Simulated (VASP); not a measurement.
# CuI (F-43m) in VASP: a series of runs

The runs below take CuI through relaxation of cell and atoms, single point, with PBE.

Everything below comes from runs of VASP 6.6.1. Logs are shortened: lines on timing, memory, paths and dates and some standing lists are left out, and cuts for length are marked.

**1. The cell of the first run**

It takes space group F-43m (No. 216, cubic). Conventional cell: a = 6.063 Å, b = 6.063 Å, c = 6.063 Å, α = 90.00°, β = 90.00°, γ = 90.00°. Within 3.5 Å of Cu (site symmetry -43m) lie 4 I at 2.63 Å. I (site symmetry -43m) has 4 Cu at 2.63 Å within 3.5 Å.

**2. Relaxation of cell and atoms, PBE, target pressure 30 GPa, at which the enthalpy is minimised**

INCAR reads:

```
SYSTEM = CuI
PREC = Accurate ; ENCUT = 600
EDIFF = 1E-7 ; ISMEAR = 0
SIGMA = 0.01 ; LREAL = .FALSE.
LASPH = .TRUE. ; NELM = 120
ALGO = Normal ; ISIF = 3
LWAVE = .FALSE. ; LCHARG = .FALSE.
GGA = PE ; IBRION = 2
NSW = 80 ; EDIFFG = -0.05
PSTRESS = 300.0 ; GGA_COMPAT = .FALSE.
NELMIN = 4
```

KPOINTS reads:

```
Automatic mesh
0
G
  6 6 6
  0 0 0
```

POSCAR reads:

```
CuI
1.0
    0.0000000000      3.0315000000      3.0315000000
    3.0315000000      0.0000000000      3.0315000000
    3.0315000000      3.0315000000      0.0000000000
Cu I
1 1
Direct
    0.2500000000      0.2500000000      0.2500000000
    0.0000000000      0.0000000000      0.0000000000
```

Potentials or basis: VASP PAW PBE potentials, release 64 (Cu, I).

The run is started by

```
cat potpaw_PBE.64/Cu/POTCAR potpaw_PBE.64/I/POTCAR > POTCAR
mpirun -np 1 vasp_std > vasp.out
```

OUTCAR:

```text
SYSTEM = CuI
   PREC = Accurate
   ENCUT = 600
   EDIFF = 1E-7
   ISMEAR = 0
   LREAL = .FALSE.
   LASPH = .TRUE.
   NELM = 120
   ISIF = 3
   GGA = PE
   IBRION = 2
   NSW = 80
   EDIFFG = -0.05
   PSTRESS = 300.0
   NELMIN = 4

 ion  position               nearest neighbor table
   1  0.250  0.250  0.250-   2 2.63   2 2.63   2 2.63   2 2.63
   2  0.000  0.000  0.000-   1 2.63   1 2.63   1 2.63   1 2.63

  LATTYP: Found a face centered cubic cell.
 ALAT       =     6.0630000000

  Lattice vectors:

 A1 = (   0.0000000000,   3.0315000000,   3.0315000000)
 A2 = (   3.0315000000,   0.0000000000,   3.0315000000)
 A3 = (   3.0315000000,   3.0315000000,   0.0000000000)

Analysis of symmetry for initial positions (statically):
=====================================================================
 Subroutine PRICEL returns:
 Original cell was already a primitive cell.

 Routine SETGRP: Setting up the symmetry group for a
 face centered cubic supercell.

 Subroutine GETGRP returns: Found 24 space group operations
 (whereof 24 operations were pure point group operations)
 out of a pool of 48 trial point group operations.

The static configuration has the point symmetry T_d .

Analysis of symmetry for dynamics (positions and initial velocities):
=====================================================================
 Subroutine PRICEL returns:
 Original cell was already a primitive cell.

 Routine SETGRP: Setting up the symmetry group for a
 face centered cubic supercell.

 Subroutine GETGRP returns: Found 24 space group operations
 (whereof 24 operations were pure point group operations)
 out of a pool of 48 trial point group operations.

The dynamic configuration has the point symmetry T_d .

 Subroutine INISYM returns: Found 24 space group operations
 (whereof 24 operations are pure point group operations),
 and found     1 'primitive' translations

----------------------------------------------------------------------------------------

                                     Primitive cell

  volume of cell :      55.7189

  direct lattice vectors                    reciprocal lattice vectors
     0.000000000  3.031500000  3.031500000    -0.164934851  0.164934851  0.164934851
     3.031500000  0.000000000  3.031500000     0.164934851 -0.164934851  0.164934851
     3.031500000  3.031500000  0.000000000     0.164934851  0.164934851 -0.164934851

  length of vectors
     4.287188414  4.287188414  4.287188414     0.285675541  0.285675541  0.285675541

  position of ions in fractional coordinates (direct lattice)
     0.250000000  0.250000000  0.250000000
     0.000000000  0.000000000  0.000000000

  ion indices of the primitive-cell ions
   primitive index   ion index
                 1           1
                 2           2

----------------------------------------------------------------------------------------

 KPOINTS: Automatic mesh

Automatic generation of k-mesh.
 Grid dimensions read from file:
 generate k-points for:    6    6    6

 Generating k-lattice:

  Cartesian coordinates                     Fractional coordinates (reciprocal lattice)
    -0.027489142  0.027489142  0.027489142     0.166666667  0.000000000  0.000000000
     0.027489142 -0.027489142  0.027489142     0.000000000  0.166666667  0.000000000
     0.027489142  0.027489142 -0.027489142     0.000000000  0.000000000  0.166666667

  Length of vectors
     0.047612590  0.047612590  0.047612590

  Shift w.r.t. Gamma in fractional coordinates (k-lattice)
     0.000000000  0.000000000  0.000000000

 Subroutine IBZKPT returns following result:
 ===========================================

 Found     16 irreducible k-points:

 Following reciprocal coordinates:
            Coordinates               Weight
  0.000000  0.000000  0.000000      1.000000
  0.166667  0.000000  0.000000      8.000000
  0.333333  0.000000  0.000000      8.000000
  0.500000  0.000000  0.000000      4.000000
  0.166667  0.166667  0.000000      6.000000
  0.333333  0.166667  0.000000     24.000000
[... 8 lines left out ...]
 -0.333333  0.333333  0.166667     24.000000
 -0.333333  0.500000  0.166667     12.000000
   k-points           NKPTS =     16   k-points in BZ     NKDIM =     16   number of bands    NBANDS=     13
   number of dos      NEDOS =    301   number of ions     NIONS =      2
   total plane-waves  NPLWV =  46656
   dimension x,y,z NGX =    36 NGY =   36 NGZ =   36
   dimension x,y,z NGXF=    72 NGYF=   72 NGZF=   72
   ions per type =               1   1
   NGX,Y,Z   is equivalent  to a cutoff of  13.96, 13.96, 13.96 a.u.
   NGXF,Y,Z  is equivalent  to a cutoff of  27.92, 27.92, 27.92 a.u.
 SYSTEM =  CuI
   PREC   = accura    normal or accurate (medium, high low for compatibility)
   ISTART =      0    job   : 0-new  1-cont  2-samecut
   ICHARG =      2    charge: 1-file 2-atom 10-const
   ISPIN  =      1    spin polarized calculation?
   LNONCOLLINEAR =      F non collinear calculations
   LSORBIT =      F    spin-orbit coupling
   LASPH  =      T    aspherical Exc in radial PAW
   ENCUT  =  600.0 eV  44.10 Ry    6.64 a.u.   8.56  8.56  8.56*2*pi/ulx,y,z
   NELM   =    120;   NELMIN=  4; NELMDL= -5     # of ELM steps
   EDIFF  = 0.1E-06   stopping-criterion for ELM
   LREAL  =      F    real-space projection
   EDIFFG = -.5E-01   stopping-criterion for IOM
   NSW    =     80    number of steps for IOM
   IBRION =      2    ionic relax: 0-MD 1-quasi-New 2-CG
   NFREE  =      1    steps in history (QN), initial steepest desc. (CG)
   ISIF   =      3    stress and relaxation
   ISYM   =      2    0-nonsym 1-usesym 2-fastsym
   POTIM  = 0.5000    time-step for ionic-motion
   TEBEG  =    0.0;   TEEND  =   0.0 temperature during run
   PSTRESS=  300.0 pullay stress
   NELECT =      18.0000    total number of electrons
   NUPDOWN=      -1.0000    fix difference up-down
   EMIN   =  10.00;   EMAX   =-10.00  energy-range for DOS
   EFERMI =   0.00;   METHOD = LEGACY
   ISMEAR =     0;   SIGMA  =   0.01  broadening in eV -4-tet -1-fermi 0-gaus
   EFERMI_NEDOS =   21; number of points for ismear=-14 and -15
   IALGO  =     38    algorithm
   IMIX   =      4    mixing-type and parameters
     AMIX     =   0.40;   BMIX     =  1.00
     AMIX_MAG =   1.60;   BMIX_MAG =  1.00
  volume/ion in A,a.u.               =      27.86       188.00
  Fermi-wavevector in a.u.,A,eV,Ry     =   1.123306  2.122741 17.168055  1.261816
  Thomas-Fermi vector in A             =   2.259971
   LORBIT       =      0    0 simple, 1 ext, 2 COOP (PROOUT), +10 PAW based schemes
   GGA     = PE    functional components
   LHFCALC =     F    Hartree Fock is set to
   AEXX    =    0.0000 exact exchange contribution
   IVDW    =     0    specifies the selected vdW correction
   LEPSILON=     F    determine dielectric tensor
   LRPA    =     F    only Hartree local field effects (RPA)
 conjugate gradient relaxation of ions
 non-spin polarized calculation
 Gauss-broadening in eV      SIGMA  =   0.01
  energy-cutoff  :      600.00
  volume of cell :       55.72
 maximum number of plane-waves:      1874
 NGX is ok and might be reduce to    36

--------------------------------------- Ionic step        1  -------------------------------------------

 number of electron      18.0000006 magnetization

 Free energy of the ion-electron system (eV)
  ---------------------------------------------------
  ext. energy  EPLUGINS =         0.00000000
  ---------------------------------------------------
  free energy    TOTEN  =        -5.55972593 eV

  energy without entropy =       -5.55972593  energy(sigma->0) =       -5.55972593

 E-fermi :   4.5052     XC(G=0):  -8.9362

 val. band max:        4.4317860350   @ k =   0.0000   0.0000   0.0000
 cond. band min:       5.5746695239   @ k =   0.0000   0.0000   0.0000
 fundamental gap:      1.1428834889
 Fermi energy:         4.5051979866

 k-point     1 :       0.0000    0.0000    0.0000
  band No.  band energies     occupation
      1      -9.5780      2.00000
      2       0.7932      2.00000
      3       0.7932      2.00000
      4       0.7932      2.00000
      5       2.5808      2.00000
      6       2.5808      2.00000
      7       4.4318      2.00000
      8       4.4318      2.00000
      9       4.4318      2.00000
     10       5.5747      0.00000
     11       9.3027      0.00000
     12       9.3027      0.00000
     13       9.3027      0.00000

 k-point     2 :       0.1667    0.0000    0.0000
  band No.  band energies     occupation
      1      -9.4529      2.00000
      2       0.2899      2.00000
      3       0.8024      2.00000
      4       0.8024      2.00000
      5       2.5719      2.00000
      6       2.5719      2.00000
      7       3.5645      2.00000
      8       4.2388      2.00000
      9       4.2388      2.00000
     10       6.5024      0.00000
     11       9.3060      0.00000
     12       9.6482      0.00000
     13       9.6482      0.00000
[... 612 lines left out ...]
 VOLUME and BASIS-vectors are now :
 -----------------------------------------------------------------------------
  energy-cutoff  :      600.00
  volume of cell :       41.44
      direct lattice vectors                 reciprocal lattice vectors
    -0.000000000  2.746621391  2.746621391    -0.182041836  0.182041836  0.182041836
     2.746621391 -0.000000000  2.746621391     0.182041836 -0.182041836  0.182041836
     2.746621391  2.746621391 -0.000000000     0.182041836  0.182041836 -0.182041836

 POSITION                                       TOTAL-FORCE (eV/Angst)
 -----------------------------------------------------------------------------------
      1.37331      1.37331      1.37331        -0.000000     -0.000000     -0.000000
     -0.00000      2.74662      2.74662         0.000000      0.000000      0.000000
 -----------------------------------------------------------------------------------
    total drift:                                0.000000      0.000000      0.000000

  FREE ENERGIE OF THE ION-ELECTRON SYSTEM (eV)
  ---------------------------------------------------
  free  energy   TOTEN  =        -4.6726280294 eV

  energy  without entropy=       -4.6726280294  energy(sigma->0) =       -4.67262803

  enthalpy is  TOTEN    =         3.0869313721 eV   P V=        7.7595594014

--------------------------------------- Ionic step        5  -------------------------------------------

 number of electron      17.9999998 magnetization

 Free energy of the ion-electron system (eV)
  ---------------------------------------------------
  ext. energy  EPLUGINS =         0.00000000
  ---------------------------------------------------
  free energy    TOTEN  =        -4.49683269 eV

  energy without entropy =       -4.49683269  energy(sigma->0) =       -4.49683269

 E-fermi :   8.7236     XC(G=0): -10.4911

 val. band max:        8.6163210892   @ k =   0.0000   0.0000   0.0000
 cond. band min:      10.5458231667   @ k =   0.5000   0.5000   0.0000
 fundamental gap:      1.9295020775
 Fermi energy:         8.7236247695

 k-point     1 :       0.0000    0.0000    0.0000
  band No.  band energies     occupation
      1      -7.5889      2.00000
      2       3.0844      2.00000
      3       3.0844      2.00000
      4       3.0844      2.00000
      5       4.9736      2.00000
      6       4.9736      2.00000
      7       8.6163      2.00000
      8       8.6163      2.00000
      9       8.6163      2.00000
     10      10.8363      0.00000
     11      12.9949      0.00000
     12      12.9949      0.00000
     13      12.9949      0.00000

 k-point     2 :       0.1667    0.0000    0.0000
  band No.  band energies     occupation
      1      -7.3428      2.00000
      2       2.5820      2.00000
      3       3.1229      2.00000
      4       3.1229      2.00000
      5       4.9539      2.00000
      6       4.9539      2.00000
      7       7.0026      2.00000
      8       8.2106      2.00000
      9       8.2106      2.00000
     10      11.4940      0.00000
     11      13.5328      0.00000
     12      13.5328      0.00000
     13      13.7771      0.00000
[... 235 lines left out ...]
 VOLUME and BASIS-vectors are now :
 -----------------------------------------------------------------------------
  energy-cutoff  :      600.00
  volume of cell :       40.44
      direct lattice vectors                 reciprocal lattice vectors
    -0.000000000  2.724318024  2.724318024    -0.183532170  0.183532170  0.183532170
     2.724318024 -0.000000000  2.724318024     0.183532170 -0.183532170  0.183532170
     2.724318024  2.724318024 -0.000000000     0.183532170  0.183532170 -0.183532170

 POSITION                                       TOTAL-FORCE (eV/Angst)
 -----------------------------------------------------------------------------------
      1.36216      1.36216      1.36216         0.000000      0.000000      0.000000
      0.00000      0.00000      0.00000        -0.000000     -0.000000     -0.000000
 -----------------------------------------------------------------------------------
    total drift:                                0.000000      0.000000      0.000000

  FREE ENERGIE OF THE ION-ELECTRON SYSTEM (eV)
  ---------------------------------------------------
  free  energy   TOTEN  =        -4.4968326890 eV

  energy  without entropy=       -4.4968326890  energy(sigma->0) =       -4.49683269

  enthalpy is  TOTEN    =         3.0752278793 eV   P V=        7.5720605683

 reached required accuracy - stopping structural energy minimisation
```

Wall time 1.8 min (1 thread of Intel Xeon (Emerald Rapids), shared host); peak memory 0.23 GiB.

Results:

| Property | Result |
| --- | --- |
| Free energy | -4.4968 eV |
| Relaxed volume | 20.22 Å³/atom |
| Relaxed cell | a = 3.853 Å, b = 3.853 Å, c = 3.853 Å, α = 60.00°, β = 60.00°, γ = 60.00° |
| Space group after relaxing (to 0.1 Å) | F-43m (No. 216) |
| Energy change on relaxing (the run minimises the enthalpy) | +531.4 meV/atom |
| Ionic steps | 5 |
| Pressure after relaxing | 30.1 GPa |
| Band gap on the k mesh | 1.93 eV (least direct gap 2.22 eV) |

Step by step:
```
step  energy change (eV)  largest force (eV/Å)  pressure (GPa)  volume (Å³)
   1              0.0000                0.0000            0.37        55.72
   2             12.9936                0.0000          294.12        23.65
   3              0.7190                0.0000           22.38        42.55
   4              0.8871                0.0000           26.21        41.44
   5              1.0629                0.0000           30.13        40.44
```

Final structure:
```yaml
crystal:
  lattice:
    - [0.00000, 2.72432, 2.72432]
    - [2.72432, 0.00000, 2.72432]
    - [2.72432, 2.72432, 0.00000]
  atoms:
    - { symbol: Cu, position: [0.25000, 0.25000, 0.25000] }
    - { symbol: I, position: [0.00000, 0.00000, 0.00000] }
```

Levels at points of the mesh, in eV from the valence-band top:
| k point | band 6 | band 7 | band 8 | band 9 | band 10 | band 11 | band 12 | band 13 |
| --- | --- | --- | --- | --- | --- | --- | --- | --- |
| (0.00, 0.00, 0.00) | -3.64 | 0.00 | 0.00 | 0.00 | 2.22 | 4.38 | 4.38 | 4.38 |
| (0.50, 0.00, 0.00) | -3.60 | -3.52 | -1.37 | -1.37 | 2.40 | 5.04 | 5.04 | 7.35 |
| (0.50, 0.50, 0.00) | -3.51 | -3.47 | -3.00 | -3.00 | 1.93 | 2.43 | 11.49 | 11.49 |

Caveat: the cell is relaxed towards a set pressure, so the run minimises the enthalpy, not the energy; the volume moved by over 15 % at a fixed basis, so the end points are rough; spin-orbit coupling is left out, which moves the levels of the heavy elements.

**3. Single point, PBE**

This run uses another cell than the first one, of 19.19 Å³/atom.

INCAR reads:

```
  PREC = Accurate
  ENCUT = 600
  EDIFF = 1E-6
  ISMEAR = 0
  SIGMA = 0.01
  LREAL = F
  LASPH = T
  NELM = 120
  ALGO = Normal
  ISIF = 2
  LWAVE = F
  LCHARG = F
  GGA = PE
  NBANDS = 16
  GGA_COMPAT = F
```

KPOINTS reads:

```
regular mesh
0
Gamma
  6 6 6
```

POSCAR reads:

```
CuI
1.0
    0.0000000000      2.6771555778      2.6771555778
    2.6771555778      0.0000000000      2.6771555778
    2.6771555778      2.6771555778      0.0000000000
Cu I
1 1
Direct
    0.2500000000      0.2500000000      0.2500000000
    0.0000000000      0.0000000000      0.0000000000
```

Potentials or basis: VASP PAW PBE potentials, release 64 (Cu, I).

The run is started by

```
cat potpaw_PBE.64/Cu/POTCAR potpaw_PBE.64/I/POTCAR > POTCAR
mpirun -np 1 vasp_std > vasp.out
```

It took 20 s on 1 thread of Intel Xeon 8481C, shared host; peak memory 0.17 GiB.

The run converged. Its results:

* Free energy: -4.0460 eV
* Pressure: 39.8 GPa
* Band gap on the k mesh: 1.77 eV (least direct gap 2.43 eV)

Levels at points of the mesh, in eV from the valence-band top:
| k point | band 7 | band 8 | band 9 | band 10 | band 11 | band 12 |
| --- | --- | --- | --- | --- | --- | --- |
| (0.00, 0.00, 0.00) | 0.00 | 0.00 | 0.00 | 2.43 | 4.26 | 4.26 |
| (0.50, 0.00, 0.00) | -3.90 | -1.51 | -1.51 | 2.42 | 4.95 | 4.95 |
| (0.50, 0.50, 0.00) | -3.83 | -3.34 | -3.34 | 1.77 | 2.29 | 11.78 |

Caveat: the cell stands under pressure; spin-orbit coupling is left out, which moves the levels of the heavy elements. A k mesh can miss the band edges.
